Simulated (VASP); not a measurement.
# B (Im-3m) in VASP: notebook

B is run at these levels: PBE; tasks: single point, relaxation of cell and atoms.

All numbers are computed with VASP 6.6.1; they aren't measurements. Logs are shortened: lines on timing, memory, paths and dates and some standing lists are left out, and cuts for length are marked.

## 1. The cell of the first run

It takes space group Im-3m (No. 229, cubic). The conventional cell has a = 3.567 Å, b = 3.567 Å, c = 3.567 Å, α = 90.00°, β = 90.00°, γ = 90.00°. B (site symmetry 4/mmm) has 4 B at 1.78 Å within 2.4 Å.

The cell was generated, and may not be a known phase.

## 2. Single point, PBE

Input file INCAR:

```
SYSTEM = B
PREC     = Accurate       ! precision mode
ENCUT    = 500            ! plane-wave cutoff, eV
EDIFF    = 1E-6           ! SCF threshold, eV
ISMEAR   = 0              ! smearing method
SIGMA    = 0.1            ! smearing width, eV
LREAL    = .False.        ! projectors in reciprocal space
LASPH    = .True.         ! aspherical terms in the spheres
NELM     = 120            ! most SCF steps
ALGO     = Normal         ! electronic algorithm
ISIF     = 2              ! what is computed and relaxed
LWAVE    = .False.        ! write WAVECAR
LCHARG   = .False.        ! write CHGCAR
GGA      = PE             ! functional
NBANDS   = 12             ! bands
GGA_COMPAT= .False.
```

Input file KPOINTS:

```
regular mesh
0
Gamma
  18 18 18
  0 0 0
```

Input file POSCAR:

```
B
1.0
   -1.7833516309      1.7833516309      1.7833516309
    1.7833516309     -1.7833516309      1.7833516309
    1.7833516309      1.7833516309     -1.7833516309
B
3
Direct
    0.5000000000      0.0000000000      0.5000000000
    0.5000000000      0.5000000000      0.0000000000
    0.0000000000      0.5000000000      0.5000000000
```

Potentials or basis: VASP PAW PBE potentials, release 64 (B).

Command:

```bash
cat potpaw_PBE.64/B/POTCAR > POTCAR
mpirun -np 1 vasp_std > vasp.out
```

OUTCAR:

```text
SYSTEM = B
   PREC = Accurate
   ENCUT = 500
   EDIFF = 1E-6
   ISMEAR = 0
   LREAL = .False.
   LASPH = .True.
   NELM = 120
   ISIF = 2
   GGA = PE

 ion  position               nearest neighbor table
   1  0.500  0.000  0.500-   2 1.78   3 1.78   2 1.78   3 1.78
   2  0.500  0.500  0.000-   1 1.78   3 1.78   1 1.78   3 1.78
   3  0.000  0.500  0.500-   1 1.78   2 1.78   2 1.78   1 1.78

  LATTYP: Found a body centered cubic cell.
 ALAT       =     3.5667032618

  Lattice vectors:

 A1 = (  -1.7833516309,   1.7833516309,   1.7833516309)
 A2 = (   1.7833516309,  -1.7833516309,   1.7833516309)
 A3 = (   1.7833516309,   1.7833516309,  -1.7833516309)

Analysis of symmetry for initial positions (statically):
=====================================================================
 Subroutine PRICEL returns:
 Original cell was already a primitive cell.

 Routine SETGRP: Setting up the symmetry group for a
 body centered cubic supercell.

 Subroutine GETGRP returns: Found 48 space group operations
 (whereof 48 operations were pure point group operations)
 out of a pool of 48 trial point group operations.

The static configuration has the point symmetry O_h .

Analysis of symmetry for dynamics (positions and initial velocities):
=====================================================================
 Subroutine PRICEL returns:
 Original cell was already a primitive cell.

 Routine SETGRP: Setting up the symmetry group for a
 body centered cubic supercell.

 Subroutine GETGRP returns: Found 48 space group operations
 (whereof 48 operations were pure point group operations)
 out of a pool of 48 trial point group operations.

The dynamic configuration has the point symmetry O_h .

 Subroutine INISYM returns: Found 48 space group operations
 (whereof 48 operations are pure point group operations),
 and found     1 'primitive' translations

----------------------------------------------------------------------------------------

                                     Primitive cell

  volume of cell :      22.6867

  direct lattice vectors                    reciprocal lattice vectors
    -1.783351631  1.783351631  1.783351631     0.000000000  0.280370955  0.280370955
     1.783351631 -1.783351631  1.783351631     0.280370955  0.000000000  0.280370955
     1.783351631  1.783351631 -1.783351631     0.280370955  0.280370955  0.000000000

  length of vectors
     3.088855632  3.088855632  3.088855632     0.396504407  0.396504407  0.396504407

  position of ions in fractional coordinates (direct lattice)
     0.500000000  0.000000000  0.500000000
     0.500000000  0.500000000  0.000000000
     0.000000000  0.500000000  0.500000000

  ion indices of the primitive-cell ions
   primitive index   ion index
                 1           1
                 2           2
                 3           3

----------------------------------------------------------------------------------------

 KPOINTS: regular mesh

Automatic generation of k-mesh.
 Grid dimensions read from file:
 generate k-points for:   18   18   18

 Generating k-lattice:

  Cartesian coordinates                     Fractional coordinates (reciprocal lattice)
     0.000000000  0.015576164  0.015576164     0.055555556  0.000000000  0.000000000
     0.015576164  0.000000000  0.015576164     0.000000000  0.055555556  0.000000000
     0.015576164  0.015576164  0.000000000     0.000000000  0.000000000  0.055555556

  Length of vectors
     0.022028023  0.022028023  0.022028023

  Shift w.r.t. Gamma in fractional coordinates (k-lattice)
     0.000000000  0.000000000  0.000000000

 Subroutine IBZKPT returns following result:
 ===========================================

 Found    195 irreducible k-points:

 Following reciprocal coordinates:
            Coordinates               Weight
  0.000000  0.000000  0.000000      1.000000
  0.055556  0.000000  0.000000     12.000000
  0.111111  0.000000  0.000000     12.000000
  0.166667  0.000000  0.000000     12.000000
  0.222222  0.000000  0.000000     12.000000
  0.277778  0.000000  0.000000     12.000000
[... 16 lines left out ...]
  0.333333  0.111111  0.000000     48.000000
  0.388889  0.111111  0.000000     48.000000
 [... further k-points ...]
   k-points           NKPTS =    195   k-points in BZ     NKDIM =    195   number of bands    NBANDS=     12
   number of dos      NEDOS =    301   number of ions     NIONS =      3
   total plane-waves  NPLWV =  13824
   dimension x,y,z NGX =    24 NGY =   24 NGZ =   24
   dimension x,y,z NGXF=    48 NGYF=   48 NGZF=   48
   ions per type =               3
   NGX,Y,Z   is equivalent  to a cutoff of  12.92, 12.92, 12.92 a.u.
   NGXF,Y,Z  is equivalent  to a cutoff of  25.83, 25.83, 25.83 a.u.
 SYSTEM =  B
   PREC   = accura    normal or accurate (medium, high low for compatibility)
   ISTART =      0    job   : 0-new  1-cont  2-samecut
   ICHARG =      2    charge: 1-file 2-atom 10-const
   ISPIN  =      1    spin polarized calculation?
   LNONCOLLINEAR =      F non collinear calculations
   LSORBIT =      F    spin-orbit coupling
   LASPH  =      T    aspherical Exc in radial PAW
   ENCUT  =  500.0 eV  36.75 Ry    6.06 a.u.   5.63  5.63  5.63*2*pi/ulx,y,z
   NELM   =    120;   NELMIN=  2; NELMDL= -5     # of ELM steps
   EDIFF  = 0.1E-05   stopping-criterion for ELM
   LREAL  =      F    real-space projection
   EDIFFG = 0.1E-04   stopping-criterion for IOM
   NSW    =      0    number of steps for IOM
   IBRION =     -1    ionic relax: 0-MD 1-quasi-New 2-CG
   NFREE  =      0    steps in history (QN), initial steepest desc. (CG)
   ISIF   =      2    stress and relaxation
   ISYM   =      2    0-nonsym 1-usesym 2-fastsym
   POTIM  = 0.5000    time-step for ionic-motion
   TEBEG  =    0.0;   TEEND  =   0.0 temperature during run
   PSTRESS=    0.0 pullay stress
   NELECT =       9.0000    total number of electrons
   NUPDOWN=      -1.0000    fix difference up-down
   EMIN   =  10.00;   EMAX   =-10.00  energy-range for DOS
   EFERMI =   0.00;   METHOD = LEGACY
   ISMEAR =     0;   SIGMA  =   0.10  broadening in eV -4-tet -1-fermi 0-gaus
   EFERMI_NEDOS =   21; number of points for ismear=-14 and -15
   IALGO  =     38    algorithm
   IMIX   =      4    mixing-type and parameters
     AMIX     =   0.40;   BMIX     =  1.00
     AMIX_MAG =   1.60;   BMIX_MAG =  1.00
  volume/ion in A,a.u.               =       7.56        51.03
  Fermi-wavevector in a.u.,A,eV,Ry     =   1.202907  2.273164 19.687427  1.446985
  Thomas-Fermi vector in A             =   2.338675
   LORBIT       =      0    0 simple, 1 ext, 2 COOP (PROOUT), +10 PAW based schemes
   GGA     = PE    functional components
   LHFCALC =     F    Hartree Fock is set to
   AEXX    =    0.0000 exact exchange contribution
   IVDW    =     0    specifies the selected vdW correction
   LEPSILON=     F    determine dielectric tensor
   LRPA    =     F    only Hartree local field effects (RPA)
 non-spin polarized calculation
 Gauss-broadening in eV      SIGMA  =   0.10
  energy-cutoff  :      500.00
  volume of cell :       22.69
 maximum number of plane-waves:       603
   NGX = 11   NGY = 11   NGZ = 11

 number of electron       9.0000000 magnetization

 Free energy of the ion-electron system (eV)
  ---------------------------------------------------
  ext. energy  EPLUGINS =         0.00000000
  ---------------------------------------------------
  free energy    TOTEN  =       -16.84742617 eV

  energy without entropy =      -16.84273004  energy(sigma->0) =      -16.84507811

 E-fermi :   6.4872     XC(G=0): -11.6976

 val. band max:        6.4783404257   @ k =   0.1667   0.0556   0.0556
 cond. band min:       6.5197966680   @ k =  -0.2222   0.2778   0.1667
 fundamental gap:      0.0414562422
 Fermi energy:         6.4872491593

 k-point     1 :       0.0000    0.0000    0.0000
  band No.  band energies     occupation
      1      -8.9264      2.00000
      2       4.1466      2.00000
      3       4.1466      2.00000
      4       4.1466      2.00000
      5      10.1061      0.00000
      6      10.1061      0.00000
      7      10.1061      0.00000
      8      13.2969      0.00000
      9      13.2969      0.00000
     10      16.6610      0.00000
     11      16.6610      0.00000
     12      16.6610      0.00000

 k-point     2 :       0.0556    0.0000    0.0000
  band No.  band energies     occupation
      1      -8.8685      2.00000
      2       3.9553      2.00000
      3       4.0751      2.00000
      4       4.1725      2.00000
      5       9.7652      0.00000
      6       9.9470      0.00000
      7      10.0703      0.00000
      8      13.4093      0.00000
      9      13.4344      0.00000
     10      16.8698      0.00000
     11      16.9431      0.00000
     12      17.0609      0.00000

 k-point     3 :       0.1111    0.0000    0.0000
  band No.  band energies     occupation
      1      -8.6952      2.00000
      2       3.3983      2.00000
      3       3.8772      2.00000
      4       4.2465      2.00000
      5       9.0418      0.00000
      6       9.5424      0.00000
      7       9.9864      0.00000
      8      13.7206      0.00000
      9      13.7213      0.00000
     10      17.4782      0.00000
     11      17.7138      0.00000
     12      17.9741      0.00000
[... 286 lines left out ...]
 k-point    23 :       0.3333    0.1111    0.0000
  band No.  band energies     occupation
      1      -5.9648      2.00000
      2      -1.9552      2.00000
      3       1.4973      2.00000
      4       5.1943      2.00000
      5       5.6417      2.00000
      6       9.1440      0.00000
      7       9.9502      0.00000
      8      15.4789      0.00000
      9      16.2086      0.00000
     10      16.9227      0.00000
     11      20.5848      0.00000
     12      23.8663      0.00000

 k-point    24 :       0.3889    0.1111    0.0000
  band No.  band energies     occupation
      1      -5.1531      2.00000
      2      -3.0331      2.00000
      3       1.3585      2.00000
      4       5.0527      2.00000
      5       5.7027      2.00000
      6       9.1178      0.00000
      7       9.9757      0.00000
      8      15.7724      0.00000
      9      16.3320      0.00000
     10      16.6064      0.00000
     11      20.2056      0.00000
     12      25.1040      0.00000

 [... further k-points ...]

------------------------ aborting loop because EDIFF is reached ----------------------------------------

  FORCE on cell =-STRESS in cart. coord.  units (eV):
  Direction    XX          YY          ZZ          XY          YZ          ZX
  --------------------------------------------------------------------------------------
  -------------------------------------------------------------------------------------
  Total        0.0015874      0.0015874      0.0015874     -0.0000000      0.0000000     -0.0000000
  in kB        0.1121036      0.1121036      0.1121036     -0.0000000      0.0000000     -0.0000000
  external PRESSURE =       0.1121036 kB  Pullay stress =       0.0000000 kB

 VOLUME and BASIS-vectors are now :
 -----------------------------------------------------------------------------
  energy-cutoff  :      500.00
  volume of cell :       22.69
      direct lattice vectors                 reciprocal lattice vectors
    -1.783351631  1.783351631  1.783351631     0.000000000  0.280370955  0.280370955
     1.783351631 -1.783351631  1.783351631     0.280370955  0.000000000  0.280370955
     1.783351631  1.783351631 -1.783351631     0.280370955  0.280370955  0.000000000

 POSITION                                       TOTAL-FORCE (eV/Angst)
 -----------------------------------------------------------------------------------
      0.00000      1.78335      0.00000         0.000000      0.000000     -0.000000
      0.00000      0.00000      1.78335        -0.000000      0.000000     -0.000000
      1.78335      0.00000      0.00000        -0.000000     -0.000000      0.000000
 -----------------------------------------------------------------------------------
    total drift:                               -0.000000     -0.000000      0.000000

  FREE ENERGIE OF THE ION-ELECTRON SYSTEM (eV)
  ---------------------------------------------------
  free  energy   TOTEN  =       -16.8474261692 eV

  energy  without entropy=      -16.8427300440  energy(sigma->0) =      -16.84507811
```

Wall time 25 s (1 thread of Intel Xeon (Emerald Rapids), shared host); peak memory 0.15 GiB.

What came out:

```
Free energy            : -16.8474 eV
Pressure               : 0.0 GPa
Band gap on the k mesh : zero (an odd number of electrons rules out a gap without spin polarisation)
```

Caveat: an odd number of electrons without spin polarisation forces a metal; a magnetic or distorted state may lie lower.

## 3. Relaxation of cell and atoms, PBE

Input file INCAR:

```
ALGO     = Normal         # electronic algorithm
EDIFF    = 1E-7           # SCF threshold, eV
EDIFFG   = -0.01          # ionic threshold
ENCUT    = 500            # plane-wave cutoff, eV
GGA      = PE             # functional
GGA_COMPAT= F            
IBRION   = 2              # ionic algorithm
ISIF     = 3              # what is computed and relaxed
ISMEAR   = 0              # smearing method
LASPH    = T              # aspherical terms in the spheres
LCHARG   = F              # write CHGCAR
LREAL    = F              # projectors in reciprocal space
LWAVE    = F              # write WAVECAR
NELM     = 120            # most SCF steps
NELMIN   = 4            
NSW      = 100            # ionic steps
PREC     = Accurate       # precision mode
SIGMA    = 0.1            # smearing width, eV
```

Input file KPOINTS:

```
k-points
0
Gamma
  18 18 18
```

Input file POSCAR:

```
B
1.0
   -1.7839752935      1.7839752935      1.7839752935
    1.7839752935     -1.7839752935      1.7839752935
    1.7839752935      1.7839752935     -1.7839752935
B
3
Direct
    0.5000000000      0.0000000000      0.5000000000
    0.5000000000      0.5000000000      0.0000000000
    0.0000000000      0.5000000000      0.5000000000
```

Potentials or basis: VASP PAW PBE potentials, release 64 (B).

Command:

```bash
cat potpaw_PBE.64/B/POTCAR > POTCAR
mpirun -np 1 vasp_std > vasp.out
```

OUTCAR:

```text
EDIFF = 1E-7
   EDIFFG = -0.01
   ENCUT = 500
   GGA = PE
   IBRION = 2
   ISIF = 3
   ISMEAR = 0
   LASPH = T
   LREAL = F
   NELM = 120
   NELMIN = 4
   NSW = 100
   PREC = Accurate

 ion  position               nearest neighbor table
   1  0.500  0.000  0.500-   2 1.78   3 1.78   2 1.78   3 1.78
   2  0.500  0.500  0.000-   1 1.78   3 1.78   1 1.78   3 1.78
   3  0.000  0.500  0.500-   1 1.78   2 1.78   2 1.78   1 1.78

  LATTYP: Found a body centered cubic cell.
 ALAT       =     3.5679505870

  Lattice vectors:
[... 458 lines left out ...]
  Direction    XX          YY          ZZ          XY          YZ          ZX
  --------------------------------------------------------------------------------------
  -------------------------------------------------------------------------------------
  Total       -0.0288271     -0.0288271     -0.0288271      0.0000000      0.0000000     -0.0000000
  in kB       -2.0336923     -2.0336923     -2.0336923      0.0000000      0.0000000     -0.0000000
  external PRESSURE =      -2.0336923 kB  Pullay stress =       0.0000000 kB

 VOLUME and BASIS-vectors are now :
 -----------------------------------------------------------------------------
  energy-cutoff  :      500.00
  volume of cell :       22.71
      direct lattice vectors                 reciprocal lattice vectors
    -1.783975293  1.783975293  1.783975293     0.000000000  0.280272940  0.280272940
     1.783975293 -1.783975293  1.783975293     0.280272940  0.000000000  0.280272940
     1.783975293  1.783975293 -1.783975293     0.280272940  0.280272940  0.000000000

 POSITION                                       TOTAL-FORCE (eV/Angst)
 -----------------------------------------------------------------------------------
      0.00000      1.78398      0.00000         0.000000     -0.000000      0.000000
      0.00000      0.00000      1.78398        -0.000000      0.000000     -0.000000
      1.78398      0.00000      0.00000         0.000000      0.000000     -0.000000
 -----------------------------------------------------------------------------------
    total drift:                               -0.000000     -0.000000      0.000000

  FREE ENERGIE OF THE ION-ELECTRON SYSTEM (eV)
  ---------------------------------------------------
  free  energy   TOTEN  =       -16.8474240546 eV

  energy  without entropy=      -16.8427296271  energy(sigma->0) =      -16.84507684

 reached required accuracy - stopping structural energy minimisation
```

OSZICAR:

```text
N       E                     dE             d eps       ncg     rms          rms(c)
DAV:   1     0.585191570130E+01    0.58519E+01   -0.42511E+03  3120   0.917E+02
DAV:   2    -0.172479541046E+02   -0.23100E+02   -0.22375E+02  4880   0.127E+02
DAV:   3    -0.174420063513E+02   -0.19405E+00   -0.19370E+00  3496   0.143E+01
DAV:   4    -0.174425769027E+02   -0.57055E-03   -0.57024E-03  5624   0.538E-01
DAV:   5    -0.174425769692E+02   -0.66477E-07   -0.66921E-07  3480   0.434E-03    0.476E+00
DAV:   6    -0.170115739695E+02    0.43100E+00   -0.27179E-01  3808   0.345E+00    0.270E+00
DAV:   7    -0.168475227944E+02    0.16405E+00   -0.35475E-01  4408   0.387E+00    0.288E-01
DAV:   8    -0.168474417673E+02    0.81027E-04   -0.25722E-03  3624   0.557E-01    0.478E-02
DAV:   9    -0.168474236625E+02    0.18105E-04   -0.44105E-05  4808   0.559E-02    0.775E-03
DAV:  10    -0.168474241941E+02   -0.53159E-06   -0.57372E-07  4216   0.923E-03    0.119E-03
DAV:  11    -0.168474240522E+02    0.14190E-06   -0.32881E-08  3304   0.225E-03    0.167E-04
DAV:  12    -0.168474240546E+02   -0.24001E-08   -0.45490E-10  2232   0.251E-04
   1 F= -.16847424E+02 E0= -.16845077E+02  d E =-.168474E+02
```

Wall time 18 s (1 thread of Intel Xeon (Emerald Rapids), shared host); peak memory 0.15 GiB.

Results:

| Quantity | Value |
| --- | --- |
| Free energy | -16.8474 eV |
| Pressure after relaxing | -0.2 GPa |
| Band gap on the k mesh | zero (an odd number of electrons rules out a gap without spin polarisation) |

Final structure:
```xyz
3
Lattice="-1.7840 1.7840 1.7840 1.7840 -1.7840 1.7840 1.7840 1.7840 -1.7840" Properties=species:S:1:pos:R:3 pbc="T T T"
B     0.0000    1.7840    0.0000
B     0.0000    0.0000    1.7840
B     1.7840    0.0000    0.0000
```

Levels at points of the mesh, in eV from the Fermi level:
| k point | band 1 | band 2 | band 3 | band 4 | band 5 | band 6 | band 7 | band 8 |
| --- | --- | --- | --- | --- | --- | --- | --- | --- |
| (0.00, 0.00, 0.00) | -15.40 | -2.34 | -2.34 | -2.34 | 3.62 | 3.62 | 3.62 | 6.80 |
| (0.50, 0.00, 0.00) | -11.16 | -10.40 | -4.16 | -1.55 | -0.12 | 0.65 | 3.89 | 9.51 |
| (0.50, 0.50, 0.50) | -7.38 | -7.38 | -7.38 | -5.86 | -5.86 | 0.24 | 7.45 | 7.45 |

Caveat: the relaxation stopped at its first step, so nothing moved; an odd number of electrons without spin polarisation forces a metal; a magnetic or distorted state may lie lower.

[end of part 1 of 2]

The gap in the log of VASP goes by the Fermi energy; the results here count the filled bands.